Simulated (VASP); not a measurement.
# HgW in VASP: single point with LDA

Aim: the single point of HgW with LDA.

Program: VASP 6.6.1. These are calculated values, not measurements. Logs are shortened: lines on timing, memory, paths and dates and some standing lists are left out, and cuts for length are marked.

### 1 The cell of the first run

The typed cell holds 2 atoms: a = 3.513 Å, b = 3.513 Å, c = 3.440 Å, α = 90.00°, β = 90.00°, γ = 60.00°.

### 2 Single point, LDA

POSCAR reads:

```
HgW
1.0
    1.7563379500      3.0420619000      0.0000000000
   -1.7563379500      3.0420619000      0.0000000000
    0.0000000000      0.0000000000      3.4397480100
Hg W
1 1
Direct
    0.0000000000      0.0000000000      0.0000000000
    0.3333000000      0.3334000000      0.5000000000
```

INCAR.step1 reads:

```
PREC = Accurate
ENCUT = 400
EDIFF = 1E-6
ISMEAR = 0
SIGMA = 0.0628
LREAL = F
LASPH = T
NELM = 120
ALGO = Normal
ISIF = 2
LWAVE = F
LCHARG = T
LMAXMIX = 4
NBANDS = 20
GGA_COMPAT = F
NEDOS = 2001
LORBIT = 11
```

KPOINTS.step1 reads:

```
regular mesh
0
Gamma
  11 11 10
```

INCAR.step2 reads:

```
PREC = Accurate
ENCUT = 400
EDIFF = 1E-6
ISMEAR = -5
SIGMA = 0.0628
LREAL = F
LASPH = T
NELM = 120
ALGO = Normal
ISIF = 2
LWAVE = F
LCHARG = F
LMAXMIX = 4
LORBIT = 11
NBANDS = 20
NEDOS = 1001
ICHARG = 11
GGA_COMPAT = F
```

KPOINTS.step2 reads:

```
regular mesh
0
Gamma
  17 17 15
```

Potentials or basis: VASP PAW LDA potentials, release 64 (Hg, W_sv).

Command:

```
$ cat potpaw_LDA.64/Hg/POTCAR potpaw_LDA.64/W_sv/POTCAR > POTCAR
$ cp INCAR.step1 INCAR
$ cp KPOINTS.step1 KPOINTS
$ mpirun -np 1 vasp_std > vasp.out
$ cp INCAR.step2 INCAR
$ cp KPOINTS.step2 KPOINTS
$ mpirun -np 1 vasp_std > vasp.out
```

OUTCAR:

```text
PREC = Accurate
   ENCUT = 400
   EDIFF = 1E-6
   ISMEAR = -5
   LREAL = F
   LASPH = T
   NELM = 120
   ISIF = 2
   LORBIT = 11
   ICHARG = 11

 ion  position               nearest neighbor table
   1  0.000  0.000  0.000-   2 2.66   2 2.66   2 2.66   2 2.66   2 2.66   2 2.66
   2  0.333  0.333  0.500-   1 2.66   1 2.66   1 2.66   1 2.66   1 2.66   1 2.66

  LATTYP: Found a hexagonal cell.
 ALAT       =     3.5126718603
 C/A-ratio  =     0.9792397772

  Lattice vectors:

 A1 = (   1.7563379500,  -3.0420619000,   0.0000000000)
 A2 = (   1.7563379500,   3.0420619000,   0.0000000000)
 A3 = (   0.0000000000,   0.0000000000,   3.4397480100)

Analysis of symmetry for initial positions (statically):
=====================================================================
 Subroutine PRICEL returns:
 Original cell was already a primitive cell.

 Routine SETGRP: Setting up the symmetry group for a
 hexagonal supercell.

 Subroutine GETGRP returns: Found  4 space group operations
 (whereof  4 operations were pure point group operations)
 out of a pool of 24 trial point group operations.

The static configuration has the point symmetry C_2v.

Analysis of symmetry for dynamics (positions and initial velocities):
=====================================================================
 Subroutine PRICEL returns:
 Original cell was already a primitive cell.

 Routine SETGRP: Setting up the symmetry group for a
 hexagonal supercell.

 Subroutine GETGRP returns: Found  4 space group operations
 (whereof  4 operations were pure point group operations)
 out of a pool of 24 trial point group operations.

The dynamic configuration has the point symmetry C_2v.

 Subroutine INISYM returns: Found  4 space group operations
 (whereof  4 operations are pure point group operations),
 and found     1 'primitive' translations

----------------------------------------------------------------------------------------

                                     Primitive cell

  volume of cell :      36.7564

  direct lattice vectors                    reciprocal lattice vectors
     1.756337950  3.042061900  0.000000000     0.284683252  0.164362204  0.000000000
    -1.756337950  3.042061900  0.000000000    -0.284683252  0.164362204  0.000000000
     0.000000000  0.000000000  3.439748010     0.000000000  0.000000000  0.290718970

  length of vectors
     3.512671860  3.512671860  3.439748010     0.328724031  0.328724031  0.290718970

  position of ions in fractional coordinates (direct lattice)
     0.000000000  0.000000000  0.000000000
     0.333300000  0.333400000  0.500000000

  ion indices of the primitive-cell ions
   primitive index   ion index
                 1           1
                 2           2

----------------------------------------------------------------------------------------

 KPOINTS: regular mesh

Automatic generation of k-mesh.
 Grid dimensions read from file:
 generate k-points for:   17   17   15

 Generating k-lattice:

  Cartesian coordinates                     Fractional coordinates (reciprocal lattice)
     0.016746074  0.009668365  0.000000000     0.058823529 -0.000000000  0.000000000
    -0.016746074  0.009668365  0.000000000    -0.000000000  0.058823529  0.000000000
     0.000000000  0.000000000  0.019381265     0.000000000  0.000000000  0.066666667

  Length of vectors
     0.019336708  0.019336708  0.019381265

  Shift w.r.t. Gamma in fractional coordinates (k-lattice)
     0.000000000  0.000000000  0.000000000

 TETIRR: Found  10654 inequivalent tetrahedra from    26010

 Subroutine IBZKPT returns following result:
 ===========================================

 Found    648 irreducible k-points:

 Following reciprocal coordinates:
            Coordinates               Weight
  0.000000  0.000000  0.000000      1.000000
  0.058824  0.000000  0.000000      4.000000
  0.000000  0.058824  0.000000      2.000000
  0.117647  0.000000  0.000000      4.000000
  0.000000  0.117647  0.000000      2.000000
  0.176471 -0.000000  0.000000      4.000000
[... 16 lines left out ...]
  0.235294  0.058824  0.000000      4.000000
  0.176471  0.235294  0.000000      4.000000
 [... further k-points ...]
   k-points           NKPTS =    648   k-points in BZ     NKDIM =    648   number of bands    NBANDS=     20
   number of dos      NEDOS =   1001   number of ions     NIONS =      2
   total plane-waves  NPLWV =  13824
   dimension x,y,z NGX =    24 NGY =   24 NGZ =   24
   dimension x,y,z NGXF=    48 NGYF=   48 NGZF=   48
   ions per type =               1   1
   NGX,Y,Z   is equivalent  to a cutoff of  11.36, 11.36, 11.60 a.u.
   NGXF,Y,Z  is equivalent  to a cutoff of  22.72, 22.72, 23.20 a.u.
 SYSTEM =  unknown system
   PREC   = accura    normal or accurate (medium, high low for compatibility)
   ISTART =      0    job   : 0-new  1-cont  2-samecut
   ICHARG =     11    charge: 1-file 2-atom 10-const
   ISPIN  =      1    spin polarized calculation?
   LNONCOLLINEAR =      F non collinear calculations
   LSORBIT =      F    spin-orbit coupling
   LASPH  =      T    aspherical Exc in radial PAW
   ENCUT  =  400.0 eV  29.40 Ry    5.42 a.u.   5.73  5.73  5.61*2*pi/ulx,y,z
   NELM   =    120;   NELMIN=  2; NELMDL=  0     # of ELM steps
   EDIFF  = 0.1E-05   stopping-criterion for ELM
   LREAL  =      F    real-space projection
   EDIFFG = 0.1E-04   stopping-criterion for IOM
   NSW    =      0    number of steps for IOM
   IBRION =     -1    ionic relax: 0-MD 1-quasi-New 2-CG
   NFREE  =      0    steps in history (QN), initial steepest desc. (CG)
   ISIF   =      2    stress and relaxation
   ISYM   =      2    0-nonsym 1-usesym 2-fastsym
   POTIM  = 0.5000    time-step for ionic-motion
   TEBEG  =    0.0;   TEEND  =   0.0 temperature during run
   PSTRESS=    0.0 pullay stress
   NELECT =      26.0000    total number of electrons
   NUPDOWN=      -1.0000    fix difference up-down
   EMIN   =  10.00;   EMAX   =-10.00  energy-range for DOS
   EFERMI =   0.00;   METHOD = LEGACY
   ISMEAR =    -5;   SIGMA  =   0.06  broadening in eV -4-tet -1-fermi 0-gaus
   EFERMI_NEDOS =   21; number of points for ismear=-14 and -15
   IALGO  =     38    algorithm
   IMIX   =      4    mixing-type and parameters
     AMIX     =   0.40;   BMIX     =  1.00
     AMIX_MAG =   1.60;   BMIX_MAG =  1.00
  volume/ion in A,a.u.               =      18.38       124.02
  Fermi-wavevector in a.u.,A,eV,Ry     =   1.458663  2.756474 28.949094  2.127698
  Thomas-Fermi vector in A             =   2.575321
   LORBIT       =     11    0 simple, 1 ext, 2 COOP (PROOUT), +10 PAW based schemes
   GGA     = CA    functional components
   LHFCALC =     F    Hartree Fock is set to
   AEXX    =    0.0000 exact exchange contribution
   IVDW    =     0    specifies the selected vdW correction
   LEPSILON=     F    determine dielectric tensor
   LRPA    =     F    only Hartree local field effects (RPA)
 non-spin polarized calculation
 Fermi weights with tetrahedron method with Bloechl corrections
  energy-cutoff  :      400.00
  volume of cell :       36.76
 maximum number of plane-waves:       684

 number of electron      25.9999999 magnetization

 Free energy of the ion-electron system (eV)
  ---------------------------------------------------
  ext. energy  EPLUGINS =         0.00000000
  ---------------------------------------------------
  free energy    TOTEN  =       -11.57541992 eV

  energy without entropy =      -11.57541992  energy(sigma->0) =      -11.57541992

 E-fermi :   6.8670     XC(G=0): -12.6959

 val. band max:        6.9255828801   @ k =  -0.4706   0.1176   0.4667
 cond. band min:       6.7982831101   @ k =   0.2941   0.0588   0.0000
 fundamental gap:     -0.1272997701
 Fermi energy:         6.8669849716

 k-point     1 :       0.0000    0.0000    0.0000
  band No.  band energies     occupation
      1     -66.7639      2.00000
      2     -31.2009      2.00000
      3     -31.2009      2.00000
      4     -31.1654      2.00000
      5      -3.2378      2.00000
      6      -2.1017      2.00000
[... 12 lines left out ...]
     19      17.8601      0.00000
     20      17.9800      0.00000

 k-point     2 :       0.0588    0.0000    0.0000
  band No.  band energies     occupation
      1     -66.7637      2.00000
      2     -31.2047      2.00000
      3     -31.2018      2.00000
      4     -31.1654      2.00000
      5      -3.1695      2.00000
      6      -2.0833      2.00000
[... 12 lines left out ...]
     19      17.4941      0.00000
     20      18.3549      0.00000

 k-point     3 :       0.0000    0.0588    0.0000
  band No.  band energies     occupation
      1     -66.7637      2.00000
      2     -31.2047      2.00000
      3     -31.2017      2.00000
      4     -31.1654      2.00000
      5      -3.1695      2.00000
      6      -2.0833      2.00000
[... 12 lines left out ...]
     19      17.4950      0.00000
     20      18.3548      0.00000

 k-point     4 :       0.1176    0.0000    0.0000
  band No.  band energies     occupation
      1     -66.7633      2.00000
      2     -31.2155      2.00000
      3     -31.2041      2.00000
      4     -31.1653      2.00000
      5      -2.9718      2.00000
      6      -2.0317      2.00000
[... 12 lines left out ...]
     19      17.3563      0.00000
     20      18.7378      0.00000

 k-point     5 :       0.0000    0.1176    0.0000
  band No.  band energies     occupation
      1     -66.7633      2.00000
      2     -31.2155      2.00000
      3     -31.2040      2.00000
      4     -31.1653      2.00000
      5      -2.9718      2.00000
      6      -2.0317      2.00000
[... 12 lines left out ...]
     19      17.3562      0.00000
     20      18.7380      0.00000
[... 353 lines left out ...]
      6      -1.9839      2.00000
[... 12 lines left out ...]
     19      17.8652      0.00000
     20      18.8358      0.00000

 k-point    22 :      -0.0588    0.1176    0.0000
  band No.  band energies     occupation
      1     -66.7629      2.00000
      2     -31.2253      2.00000
      3     -31.2066      2.00000
      4     -31.1652      2.00000
      5      -2.7861      2.00000
      6      -1.9838      2.00000
[... 12 lines left out ...]
     19      17.8650      0.00000
     20      18.8361      0.00000

 k-point    23 :       0.2353    0.0588    0.0000
  band No.  band energies     occupation
      1     -66.7622      2.00000
      2     -31.2429      2.00000
      3     -31.2108      2.00000
      4     -31.1650      2.00000
      5      -2.4633      2.00000
      6      -1.9089      2.00000
[... 12 lines left out ...]
     19      17.9729      0.00000
     20      19.2561      0.00000

 k-point    24 :       0.1765    0.2353    0.0000
  band No.  band energies     occupation
      1     -66.7622      2.00000
      2     -31.2429      2.00000
      3     -31.2108      2.00000
      4     -31.1650      2.00000
      5      -2.4633      2.00000
      6      -1.9088      2.00000
[... 12 lines left out ...]
     19      17.9732      0.00000
     20      19.2563      0.00000

 [... further k-points ...]
[... 5 lines left out ...]
  --------------------------------------------------------------------------------------
  -------------------------------------------------------------------------------------
  Total        1.0139138      1.0104951      4.8100232     -0.0029580      0.0000000      0.0000000
  in kB       44.1955835     44.0465664    209.6645472     -0.1289354      0.0000000      0.0000000
  external PRESSURE =      99.3022324 kB  Pullay stress =       0.0000000 kB

 VOLUME and BASIS-vectors are now :
 -----------------------------------------------------------------------------
  energy-cutoff  :      400.00
  volume of cell :       36.76
      direct lattice vectors                 reciprocal lattice vectors
     1.756337950  3.042061900  0.000000000     0.284683252  0.164362204  0.000000000
    -1.756337950  3.042061900  0.000000000    -0.284683252  0.164362204  0.000000000
     0.000000000  0.000000000  3.439748010     0.000000000  0.000000000  0.290718970

 POSITION                                       TOTAL-FORCE (eV/Angst)
 -----------------------------------------------------------------------------------
      0.00000      0.00000      0.00000        -0.001494      0.000863      0.000000
     -0.00018      2.02814      1.71987         0.001494     -0.000863      0.000000
 -----------------------------------------------------------------------------------
    total drift:                                0.000002     -0.000011     -0.000000

  FREE ENERGIE OF THE ION-ELECTRON SYSTEM (eV)
  ---------------------------------------------------
  free  energy   TOTEN  =       -11.5754199230 eV

  energy  without entropy=      -11.5754199230  energy(sigma->0) =      -11.57541992

 total charge

# of ion       s       p       d       tot
------------------------------------------
    1        0.944   0.767   9.230  10.941
    2        2.324   6.193   3.401  11.918
--------------------------------------------------
tot          3.267   6.961  12.631  22.859
```

Wall time 2.4 min (1 thread of Intel Xeon (Emerald Rapids), shared host); peak memory 0.43 GiB.

Results:

* Valence electrons inside the program's atomic spheres: Hg 10.94; W 11.92

Levels at points of the mesh, in eV from the Fermi level:
```
           k point  band 10  band 11  band 12  band 13  band 14  band 15  band 16  band 17
(0.00, 0.00, 0.00)    -7.88    -1.20    -1.20    -0.98     1.42     1.42     4.91     9.74
```

Caveat: spin-orbit coupling is left out, which moves the levels of the heavy elements.
